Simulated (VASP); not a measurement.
# Na (Im-3m) in VASP: notebook

Na is run at these levels: PBE; tasks: relaxation of cell and atoms.

Everything below comes from runs of VASP 6.6.1. Logs are shortened: lines on timing, memory, paths and dates and some standing lists are left out, and cuts for length are marked.

**1. The cell of the first run**

The structure is cubic, space group Im-3m (No. 229). Conventional cell: a = 3.741 Å, b = 3.741 Å, c = 3.741 Å, α = 90.00°, β = 90.00°, γ = 90.00°. Within 4.3 Å of Na (site symmetry m-3m) lie 14 Na at 3.24 to 3.74 Å.

**2. Relaxation of cell and atoms, PBE, target pressure 5.1 GPa, at which the enthalpy is minimised**

The input, INCAR:

```
ALGO = Normal
EDIFF = 1E-6
EDIFFG = -0.005
ENCUT = 600
GGA = PE
IBRION = 2
ISIF = 3
ISMEAR = -1
LASPH = T
LCHARG = F
LREAL = F
LWAVE = F
NELM = 60
NSW = 60
PREC = Accurate
PSTRESS = 51.0
SIGMA = 0.1
```

The input, KPOINTS:

```
k-points
0
Gamma
  14 14 14
```

The input, POSCAR:

```
Na
1.0
   -1.8703938850      1.8703938850      1.8703938850
    1.8703938850     -1.8703938850      1.8703938850
    1.8703938850      1.8703938850     -1.8703938850
Na
1
Direct
    0.0000000000      0.0000000000      0.0000000000
```

Potentials or basis: VASP PAW PBE potentials, release 64 (Na_pv).

Command:

```
$ cat potpaw_PBE.64/Na_pv/POTCAR > POTCAR
$ mpirun -np 1 vasp_std > vasp.out
```

OUTCAR:

```text
EDIFF = 1E-6
   EDIFFG = -0.005
   ENCUT = 600
   GGA = PE
   IBRION = 2
   ISIF = 3
   ISMEAR = -1
   LASPH = T
   LREAL = F
   NELM = 60
   NSW = 60
   PREC = Accurate
   PSTRESS = 51.0

 ion  position               nearest neighbor table
   1  0.000  0.000  0.000-

  LATTYP: Found a body centered cubic cell.
 ALAT       =     3.7407877700

  Lattice vectors:

 A1 = (  -1.8703938850,   1.8703938850,   1.8703938850)
 A2 = (   1.8703938850,  -1.8703938850,   1.8703938850)
 A3 = (   1.8703938850,   1.8703938850,  -1.8703938850)

Analysis of symmetry for initial positions (statically):
=====================================================================
 Subroutine PRICEL returns:
 Original cell was already a primitive cell.

 Routine SETGRP: Setting up the symmetry group for a
 body centered cubic supercell.

 Subroutine GETGRP returns: Found 48 space group operations
 (whereof 48 operations were pure point group operations)
 out of a pool of 48 trial point group operations.

The static configuration has the point symmetry O_h .

Analysis of symmetry for dynamics (positions and initial velocities):
=====================================================================
 Subroutine PRICEL returns:
 Original cell was already a primitive cell.

 Routine SETGRP: Setting up the symmetry group for a
 body centered cubic supercell.

 Subroutine GETGRP returns: Found 48 space group operations
 (whereof 48 operations were pure point group operations)
 out of a pool of 48 trial point group operations.

The dynamic configuration has the point symmetry O_h .

 Subroutine INISYM returns: Found 48 space group operations
 (whereof 48 operations are pure point group operations),
 and found     1 'primitive' translations

----------------------------------------------------------------------------------------

                                     Primitive cell

  volume of cell :      26.1733

  direct lattice vectors                    reciprocal lattice vectors
    -1.870393885  1.870393885  1.870393885     0.000000000  0.267323372  0.267323372
     1.870393885 -1.870393885  1.870393885     0.267323372  0.000000000  0.267323372
     1.870393885  1.870393885 -1.870393885     0.267323372  0.267323372  0.000000000

  length of vectors
     3.239617239  3.239617239  3.239617239     0.378052338  0.378052338  0.378052338

  position of ions in fractional coordinates (direct lattice)
     0.000000000  0.000000000  0.000000000

  ion indices of the primitive-cell ions
   primitive index   ion index
                 1           1

----------------------------------------------------------------------------------------

 KPOINTS: k-points

Automatic generation of k-mesh.
 Grid dimensions read from file:
 generate k-points for:   14   14   14

 Generating k-lattice:

  Cartesian coordinates                     Fractional coordinates (reciprocal lattice)
     0.000000000  0.019094527  0.019094527     0.071428571  0.000000000  0.000000000
     0.019094527  0.000000000  0.019094527     0.000000000  0.071428571  0.000000000
     0.019094527  0.019094527  0.000000000     0.000000000  0.000000000  0.071428571

  Length of vectors
     0.027003738  0.027003738  0.027003738

  Shift w.r.t. Gamma in fractional coordinates (k-lattice)
     0.000000000  0.000000000  0.000000000

 Subroutine IBZKPT returns following result:
 ===========================================

 Found    104 irreducible k-points:

 Following reciprocal coordinates:
            Coordinates               Weight
  0.000000  0.000000  0.000000      1.000000
  0.071429  0.000000  0.000000     12.000000
  0.142857  0.000000  0.000000     12.000000
  0.214286  0.000000  0.000000     12.000000
  0.285714  0.000000  0.000000     12.000000
  0.357143  0.000000  0.000000     12.000000
[... 16 lines left out ...]
  0.285714  0.285714  0.000000     24.000000
  0.357143  0.285714  0.000000     24.000000
 [... further k-points ...]
   k-points           NKPTS =    104   k-points in BZ     NKDIM =    104   number of bands    NBANDS=      7
   number of dos      NEDOS =    301   number of ions     NIONS =      1
   total plane-waves  NPLWV =  21952
   dimension x,y,z NGX =    28 NGY =   28 NGZ =   28
   dimension x,y,z NGXF=    56 NGYF=   56 NGZF=   56
   ions per type =               1
   NGX,Y,Z   is equivalent  to a cutoff of  14.37, 14.37, 14.37 a.u.
   NGXF,Y,Z  is equivalent  to a cutoff of  28.74, 28.74, 28.74 a.u.
 SYSTEM =  unknown system
   PREC   = accura    normal or accurate (medium, high low for compatibility)
   ISTART =      0    job   : 0-new  1-cont  2-samecut
   ICHARG =      2    charge: 1-file 2-atom 10-const
   ISPIN  =      1    spin polarized calculation?
   LNONCOLLINEAR =      F non collinear calculations
   LSORBIT =      F    spin-orbit coupling
   LASPH  =      T    aspherical Exc in radial PAW
   ENCUT  =  600.0 eV  44.10 Ry    6.64 a.u.   6.47  6.47  6.47*2*pi/ulx,y,z
   NELM   =     60;   NELMIN=  2; NELMDL= -5     # of ELM steps
   EDIFF  = 0.1E-05   stopping-criterion for ELM
   LREAL  =      F    real-space projection
   EDIFFG = -.5E-02   stopping-criterion for IOM
   NSW    =     60    number of steps for IOM
   IBRION =      2    ionic relax: 0-MD 1-quasi-New 2-CG
   NFREE  =      1    steps in history (QN), initial steepest desc. (CG)
   ISIF   =      3    stress and relaxation
   ISYM   =      2    0-nonsym 1-usesym 2-fastsym
   POTIM  = 0.5000    time-step for ionic-motion
   TEBEG  =    0.0;   TEEND  =   0.0 temperature during run
   PSTRESS=   51.0 pullay stress
   NELECT =       7.0000    total number of electrons
   NUPDOWN=      -1.0000    fix difference up-down
   EMIN   =  10.00;   EMAX   =-10.00  energy-range for DOS
   EFERMI =   0.00;   METHOD = LEGACY
   ISMEAR =    -1;   SIGMA  =   0.10  broadening in eV -4-tet -1-fermi 0-gaus
   EFERMI_NEDOS =   21; number of points for ismear=-14 and -15
   IALGO  =     38    algorithm
   IMIX   =      4    mixing-type and parameters
     AMIX     =   0.40;   BMIX     =  1.00
     AMIX_MAG =   1.60;   BMIX_MAG =  1.00
  volume/ion in A,a.u.               =      26.17       176.63
  Fermi-wavevector in a.u.,A,eV,Ry     =   1.054762  1.993211 15.136790  1.112523
  Thomas-Fermi vector in A             =   2.189934
   LORBIT       =      0    0 simple, 1 ext, 2 COOP (PROOUT), +10 PAW based schemes
   GGA     = PE    functional components
   LHFCALC =     F    Hartree Fock is set to
   AEXX    =    0.0000 exact exchange contribution
   IVDW    =     0    specifies the selected vdW correction
   LEPSILON=     F    determine dielectric tensor
   LRPA    =     F    only Hartree local field effects (RPA)
 conjugate gradient relaxation of ions
 non-spin polarized calculation
  energy-cutoff  :      600.00
  volume of cell :       26.17
 maximum number of plane-waves:       911
 NGX is ok and might be reduce to    28
   NGX = 13   NGY = 13   NGZ = 13

--------------------------------------- Ionic step        1  -------------------------------------------

 number of electron       6.9999995 magnetization

 Free energy of the ion-electron system (eV)
  ---------------------------------------------------
  ext. energy  EPLUGINS =         0.00000000
  ---------------------------------------------------
  free energy    TOTEN  =        -1.18691646 eV

  energy without entropy =       -1.17388036  energy(sigma->0) =       -1.18039841

------------------------ aborting loop because EDIFF is reached ----------------------------------------

  FORCE on cell =-STRESS in cart. coord.  units (eV):
  Direction    XX          YY          ZZ          XY          YZ          ZX
  --------------------------------------------------------------------------------------
  -------------------------------------------------------------------------------------
  Total        0.8242644      0.8242644      0.8242644      0.0000000     -0.0000000      0.0000000
  in kB       50.4565890     50.4565890     50.4565890      0.0000000     -0.0000000      0.0000000
  external PRESSURE =      -0.5434110 kB  Pullay stress =      51.0000000 kB

 VOLUME and BASIS-vectors are now :
 -----------------------------------------------------------------------------
  energy-cutoff  :      600.00
  volume of cell :       26.17
      direct lattice vectors                 reciprocal lattice vectors
    -1.870393885  1.870393885  1.870393885     0.000000000  0.267323372  0.267323372
     1.870393885 -1.870393885  1.870393885     0.267323372  0.000000000  0.267323372
     1.870393885  1.870393885 -1.870393885     0.267323372  0.267323372  0.000000000
[... 44 lines left out ...]
  FREE ENERGIE OF THE ION-ELECTRON SYSTEM (eV)
  ---------------------------------------------------
  free  energy   TOTEN  =        -1.1858389353 eV

  energy  without entropy=       -1.1728107811  energy(sigma->0) =       -1.17932486

  enthalpy is  TOTEN    =        -0.3537673075 eV   P V=        0.8320716278

--------------------------------------- Ionic step        3  -------------------------------------------

 number of electron       6.9999995 magnetization

 Free energy of the ion-electron system (eV)
  ---------------------------------------------------
  ext. energy  EPLUGINS =         0.00000000
  ---------------------------------------------------
  free energy    TOTEN  =        -1.18644406 eV

  energy without entropy =       -1.17341138  energy(sigma->0) =       -1.17992772

 E-fermi :   1.5481     XC(G=0):  -7.4900

 val. band max:        1.5016533542   @ k =  -0.3571   0.4286   0.1429
 cond. band min:       1.5998838897   @ k =   0.3571   0.0714   0.0714
 fundamental gap:      0.0982305355
 Fermi energy:         1.5480559241

 k-point     1 :       0.0000    0.0000    0.0000
  band No.  band energies     occupation
      1     -23.1768      2.00000
      2     -23.1768      2.00000
      3     -23.1768      2.00000
      4      -2.5416      2.00000
      5      15.7328      0.00000
      6      15.7328      0.00000
      7      15.7328      0.00000

 k-point     2 :       0.0714    0.0000    0.0000
  band No.  band energies     occupation
      1     -23.1827      2.00000
      2     -23.1786      2.00000
      3     -23.1768      2.00000
      4      -2.4260      2.00000
      5      14.3553      0.00000
      6      15.0044      0.00000
      7      15.4975      0.00000
[... 201 lines left out ...]
 k-point    23 :       0.2857    0.2857    0.0000
  band No.  band energies     occupation
      1     -23.2693      2.00000
      2     -23.2376      2.00000
      3     -23.1901      2.00000
      4       2.5988      0.00005
      5       5.0128      0.00000
      6       6.3677      0.00000
      7      11.9111      0.00000

 k-point    24 :       0.3571    0.2857    0.0000
  band No.  band energies     occupation
      1     -23.2646      2.00000
      2     -23.2463      2.00000
      3     -23.1907      2.00000
      4       3.5690      0.00000
      5       4.1516      0.00000
      6       5.9888      0.00000
      7      11.8077      0.00000

 [... further k-points ...]

------------------------ aborting loop because EDIFF is reached ----------------------------------------

  FORCE on cell =-STRESS in cart. coord.  units (eV):
  Direction    XX          YY          ZZ          XY          YZ          ZX
  --------------------------------------------------------------------------------------
  -------------------------------------------------------------------------------------
  Total        0.8363191      0.8363191      0.8363191      0.0000000      0.0000000     -0.0000000
  in kB       51.2233847     51.2233847     51.2233847      0.0000000      0.0000000     -0.0000000
  external PRESSURE =       0.2233847 kB  Pullay stress =      51.0000000 kB

 VOLUME and BASIS-vectors are now :
 -----------------------------------------------------------------------------
  energy-cutoff  :      600.00
  volume of cell :       26.16
      direct lattice vectors                 reciprocal lattice vectors
    -1.870042376  1.870042376  1.870042376     0.000000000  0.267373620  0.267373620
     1.870042376 -1.870042376  1.870042376     0.267373620  0.000000000  0.267373620
     1.870042376  1.870042376 -1.870042376     0.267373620  0.267373620  0.000000000

 POSITION                                       TOTAL-FORCE (eV/Angst)
 -----------------------------------------------------------------------------------
      0.00000      0.00000      0.00000         0.000000      0.000000     -0.000000
 -----------------------------------------------------------------------------------
    total drift:                               -0.000000     -0.000000     -0.000000

  FREE ENERGIE OF THE ION-ELECTRON SYSTEM (eV)
  ---------------------------------------------------
  free  energy   TOTEN  =        -1.1864440553 eV

  energy  without entropy=       -1.1734113826  energy(sigma->0) =       -1.17992772

  enthalpy is  TOTEN    =        -0.3537721173 eV   P V=        0.8326719380

 reached required accuracy - stopping structural energy minimisation
```

Run time: 42 s. Hardware: 1 thread of Intel Xeon Platinum 8259CL at 2.50GHz (Skylake/Cascade Lake), shared host; peak memory 0.16 GiB.

What came out:

* Free energy: -1.1864 eV
* Relaxed volume: 26.16 Å³/atom
* Relaxed cell: a = 3.239 Å, b = 3.239 Å, c = 3.239 Å, α = 109.47°, β = 109.47°, γ = 109.47°
* Space group after relaxing (to 0.05 Å): Im-3m (No. 229)
* Energy change on relaxing (the enthalpy is what falls): +0.5 meV/atom
* Ionic steps: 3
* Pressure after relaxing: 5.1 GPa

Step by step:
```tsv
step	energy change (eV)	largest force (eV/Å)	pressure (GPa)	volume (Å³)
1	0.0000	0.0000	5.05	26.17
2	0.0011	0.0000	5.17	26.14
3	0.0005	0.0000	5.12	26.16
```

Final structure:
```
Na
1.0
    -1.87004    1.87004    1.87004
     1.87004   -1.87004    1.87004
     1.87004    1.87004   -1.87004
Na
1
Direct
  0.00000 0.00000 0.00000
```

Levels at points of the mesh, in eV from the Fermi level:
| k point | band 1 | band 2 | band 3 | band 4 | band 5 | band 6 |
| --- | --- | --- | --- | --- | --- | --- |
| (0.00, 0.00, 0.00) | -24.72 | -24.72 | -24.72 | -4.09 | 14.18 | 14.18 |
| (0.50, 0.00, 0.00) | -24.84 | -24.76 | -24.73 | 0.88 | 1.62 | 9.74 |
| (0.50, 0.50, 0.50) | -24.80 | -24.80 | -24.80 | 5.07 | 5.07 | 6.27 |

Caveat: the cell is relaxed towards a set pressure, so the enthalpy falls and the energy may rise.

(Part 1 of 2 ends here.)
